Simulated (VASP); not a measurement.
# InP (P1) in VASP: single point with PBE

Aim: the single point of InP with PBE.

Program: VASP 6.6.1. These are calculated values, not measurements. Logs are shortened: lines on timing, memory, paths and dates and some standing lists are left out, and cuts for length are marked.

## 1. The cell of the first run

The typed cell holds 16 atoms: a = 8.289 Å, b = 8.289 Å, c = 8.289 Å, α = 60.00°, β = 60.00°, γ = 60.00°.

## 2. Single point, PBE (dynamics (nvt langevin) at 200 K, volume x 1.0, from the last frame before)

INCAR

```
SYSTEM = InP
ALGO = Normal
EDIFF = 1E-6
ENCUT = 520
GGA = PE
ISIF = 2
ISMEAR = -1
LASPH = .True.
LCHARG = .True.
LELF = .True.
LREAL = Auto
LVHAR = .True.
LWAVE = .False.
NBANDS = 86
NELM = 100
PREC = Accurate
SIGMA = 0.02
```

KPOINTS

```
Automatic mesh
0
Gamma
  2 2 2
  0.5 0.5 0.5
```

POSCAR

```
InP
1.0
   -5.8610000000     -5.8610000000      0.0000000000
   -5.8610000000      0.0000000000     -5.8610000000
    0.0000000000     -5.8610000000     -5.8610000000
In P
8 8
Direct
    0.5042317864      0.5045731957      0.5015424842
    0.0080156970      0.5055922198      0.5040894045
    0.4964964170      0.0065518683      0.5060891486
    0.0029425866      0.0036747142      0.5129703975
    0.4929366149      0.4878330490      0.0236504863
   -0.0068439686      0.5005754138      0.0068635898
    0.4823364614      0.0063533527      0.0013494284
   -0.0053825286     -0.0055280669      0.0062499573
    0.1090374509      0.1250364272      0.1366767616
    0.6183870500      0.1186010067      0.1384442075
    0.1230040096      0.6256900700      0.1284315816
    0.6178281010      0.6259521413      0.1327907354
    0.1208791162      0.1377659956      0.6351916908
    0.6099099983      0.1332671046      0.6254419894
    0.1321921174      0.6262535404      0.6331153387
    0.6259451459      0.6298507934      0.6348101860
```

Potentials or basis: VASP PAW PBE potentials, release 64 (In_d, P).

Launch:

```console
> cat potpaw_PBE.64/In_d/POTCAR potpaw_PBE.64/P/POTCAR > POTCAR
> mpirun -np 1 vasp_std > vasp.out
```

OUTCAR:

```text
SYSTEM = InP
   EDIFF = 1E-6
   ENCUT = 520
   GGA = PE
   ISIF = 2
   ISMEAR = -1
   LASPH = .True.
   LREAL = Auto
   NELM = 100
   PREC = Accurate

 ion  position               nearest neighbor table
   1  0.504  0.505  0.502-  12 2.50  14 2.52  15 2.52  16 2.57
   2  0.008  0.506  0.504-  13 2.49  15 2.53  11 2.54  16 2.59   5 4.00
   3  0.496  0.007  0.506-  14 2.43  10 2.49  13 2.54  16 2.55   5 3.99
   4  0.003  0.004  0.513-  13 2.53   9 2.55  15 2.55  14 2.66   8 4.02
   5  0.493  0.488  0.024-  10 2.50  11 2.51  12 2.52  16 2.63   3 3.99   2 4.00
   6  0.993  0.501  0.007-  15 2.53  12 2.54   9 2.54  11 2.55
   7  0.482  0.006  0.001-   9 2.53  14 2.54  12 2.58  10 2.61
   8  0.995  0.994  0.006-  11 2.50  13 2.52   9 2.54  10 2.55   4 4.02
   9  0.109  0.125  0.137-   7 2.53   8 2.54   6 2.54   4 2.55
  10  0.618  0.119  0.138-   3 2.49   5 2.50   8 2.55   7 2.61
  11  0.123  0.626  0.128-   8 2.50   5 2.51   2 2.54   6 2.55
  12  0.618  0.626  0.133-   1 2.50   5 2.52   6 2.54   7 2.58
  13  0.121  0.138  0.635-   2 2.49   8 2.52   4 2.53   3 2.54
  14  0.610  0.133  0.625-   3 2.43   1 2.52   7 2.54   4 2.66
  15  0.132  0.626  0.633-   1 2.52   2 2.53   6 2.53   4 2.55
  16  0.626  0.630  0.635-   3 2.55   1 2.57   2 2.59   5 2.63

  LATTYP: Found a face centered cubic cell.
 ALAT       =    11.7220000000

  Lattice vectors:

 A1 = (  -5.8610000000,  -5.8610000000,   0.0000000000)
 A2 = (  -5.8610000000,   0.0000000000,  -5.8610000000)
 A3 = (   0.0000000000,  -5.8610000000,  -5.8610000000)

Analysis of symmetry for initial positions (statically):
=====================================================================
 Subroutine PRICEL returns:
 Original cell was already a primitive cell.

 Routine SETGRP: Setting up the symmetry group for a
 face centered cubic supercell.

 Subroutine GETGRP returns: Found  1 space group operations
 (whereof  1 operations were pure point group operations)
 out of a pool of 48 trial point group operations.

The static configuration has the point symmetry C_1 .

Analysis of symmetry for dynamics (positions and initial velocities):
=====================================================================
 Subroutine PRICEL returns:
 Original cell was already a primitive cell.

 Routine SETGRP: Setting up the symmetry group for a
 face centered cubic supercell.

 Subroutine GETGRP returns: Found  1 space group operations
 (whereof  1 operations were pure point group operations)
 out of a pool of 48 trial point group operations.

[... 120 lines left out ...]
   LREAL  =      T    real-space projection
   EDIFFG = 0.1E-04   stopping-criterion for IOM
   NSW    =      0    number of steps for IOM
   IBRION =     -1    ionic relax: 0-MD 1-quasi-New 2-CG
   NFREE  =      0    steps in history (QN), initial steepest desc. (CG)
   ISIF   =      2    stress and relaxation
   ISYM   =      2    0-nonsym 1-usesym 2-fastsym
   POTIM  = 0.5000    time-step for ionic-motion
   TEBEG  =    0.0;   TEEND  =   0.0 temperature during run
   PSTRESS=    0.0 pullay stress
   NELECT =     144.0000    total number of electrons
   NUPDOWN=      -1.0000    fix difference up-down
   EMIN   =  10.00;   EMAX   =-10.00  energy-range for DOS
   EFERMI =   0.00;   METHOD = LEGACY
   ISMEAR =    -1;   SIGMA  =   0.02  broadening in eV -4-tet -1-fermi 0-gaus
   EFERMI_NEDOS =   21; number of points for ismear=-14 and -15
   IALGO  =     38    algorithm
   IMIX   =      4    mixing-type and parameters
     AMIX     =   0.40;   BMIX     =  1.00
     AMIX_MAG =   1.60;   BMIX_MAG =  1.00
  volume/ion in A,a.u.               =      25.17       169.83
  Fermi-wavevector in a.u.,A,eV,Ry     =   1.162021  2.195901 18.371846  1.350293
  Thomas-Fermi vector in A             =   2.298587
   LORBIT       =      0    0 simple, 1 ext, 2 COOP (PROOUT), +10 PAW based schemes
   GGA     = PE    functional components
[... 5 lines left out ...]
 non-spin polarized calculation
  energy-cutoff  :      520.00
  volume of cell :      402.67
 maximum number of plane-waves:     10858
 NGX is ok and might be reduce to    64
   NGX = 31   NGY = 31   NGZ = 31

 number of electron     144.0000000 magnetization

 Free energy of the ion-electron system (eV)
  ---------------------------------------------------
  ext. energy  EPLUGINS =         0.00000000
  ---------------------------------------------------
  free energy    TOTEN  =       -66.81444742 eV

  energy without entropy =      -66.81444742  energy(sigma->0) =      -66.81444742

 E-fermi :   5.5137     XC(G=0):  -9.2847

 val. band max:        5.0442055350   @ k =   0.0000   0.0000  -0.2500
 cond. band min:       6.7117554491   @ k =   0.2500   0.0000   0.0000
 fundamental gap:      1.6675499141
 Fermi energy:         5.5137006642

 k-point     1 :       0.2500    0.2500    0.2500
  band No.  band energies     occupation
      1      -9.2109      2.00000
      2      -9.1982      2.00000
      3      -9.1856      2.00000
      4      -9.1436      2.00000
      5      -9.1391      2.00000
      6      -9.1251      2.00000
[... 1381 lines left out ...]
     83       9.2967      0.00000
     84       9.3705      0.00000
 [bands above 84 left out]

------------------------ aborting loop because EDIFF is reached ----------------------------------------

  FORCE on cell =-STRESS in cart. coord.  units (eV):
  Direction    XX          YY          ZZ          XY          YZ          ZX
  --------------------------------------------------------------------------------------
  -------------------------------------------------------------------------------------
  Total        8.5755196      8.4364835      8.7548520     -0.6405177      0.2623440      0.8357745
  in kB       34.1213232     33.5681095     34.8348728     -2.5485698      1.0438462      3.3254815
  external PRESSURE =      34.1747685 kB  Pullay stress =       0.0000000 kB

 VOLUME and BASIS-vectors are now :
 -----------------------------------------------------------------------------
  energy-cutoff  :      520.00
  volume of cell :      402.67
      direct lattice vectors                 reciprocal lattice vectors
    -5.861000000 -5.861000000  0.000000000    -0.085309674 -0.085309674  0.085309674
    -5.861000000  0.000000000 -5.861000000    -0.085309674  0.085309674 -0.085309674
     0.000000000 -5.861000000 -5.861000000     0.085309674 -0.085309674 -0.085309674

 POSITION                                       TOTAL-FORCE (eV/Angst)
 -----------------------------------------------------------------------------------
     -5.91261     -5.89484     -5.89684        -0.202227     -0.370404     -0.360941
     -3.01026     -3.00145     -5.91774         0.076752      0.516767     -0.461171
     -2.94837     -5.87615     -3.00459         0.732418      0.074517      0.408349
     -0.03878     -3.02377     -3.02806         0.418529      0.435112     -0.114392
     -5.74829     -3.02772     -2.99781        -0.630386      0.407172      0.403193
     -8.75476     -5.86111     -2.97410         0.054202     -0.054281      0.007020
[... 8 lines left out ...]
     -4.44525     -4.48547     -7.38116         0.002066      0.265489     -0.235478
     -7.36022     -7.38929     -7.41218         0.275296     -0.214854      0.063571
 -----------------------------------------------------------------------------------
    total drift:                                0.030827      0.029245      0.015522

  FREE ENERGIE OF THE ION-ELECTRON SYSTEM (eV)
  ---------------------------------------------------
  free  energy   TOTEN  =       -66.8144474200 eV

  energy  without entropy=      -66.8144474200  energy(sigma->0) =      -66.81444742
```

stdout:

```text
POSCAR found type information on POSCAR InP
 POSCAR found :  2 types and      16 ions
 scaLAPACK will be used
 LDA part: xc-table for (Slater+PW92), standard interpolation
 POSCAR, INCAR and KPOINTS ok, starting setup
 FFT: planning ... GRIDC
 FFT: planning ... GRID_SOFT
 FFT: planning ... GRID
 WAVECAR not read
 entering main loop
```

It took 29 min on 1 thread of Intel Xeon 6975P-C, shared host; peak memory 0.75 GiB.

Results:

| Quantity | Value |
| --- | --- |
| Free energy | -66.8144 eV |
| Pressure | 3.4 GPa |
| Largest force | 1.409 eV/Å |
| Band gap on the k mesh | 1.67 eV |

Forces in eV/Å, atoms in the order of the input:
```
In  -0.202 -0.370 -0.361
In   0.077  0.517 -0.461
In   0.732  0.075  0.408
In   0.419  0.435 -0.114
In  -0.630  0.407  0.403
In   0.054 -0.054  0.007
In  -0.131 -0.318 -0.043
In  -0.087  0.051 -0.369
P   -0.072 -0.121 -0.107
P    0.098  0.411  0.579
P    0.347 -0.090  0.019
P   -0.377  0.210 -0.021
P    0.259 -0.033  0.409
P   -0.763 -1.171 -0.179
P    0.002  0.265 -0.235
P    0.275 -0.215  0.064
```

Stress tensor (GPa, compression positive):
```
 3.41 -0.25  0.33
-0.25  3.36  0.10
 0.33  0.10  3.48
```

Caveat: spin-orbit coupling is left out, which moves the levels of the heavy elements; forces of over 1 eV/Å act on the atoms, so gaps and moduli don't describe the material at rest.
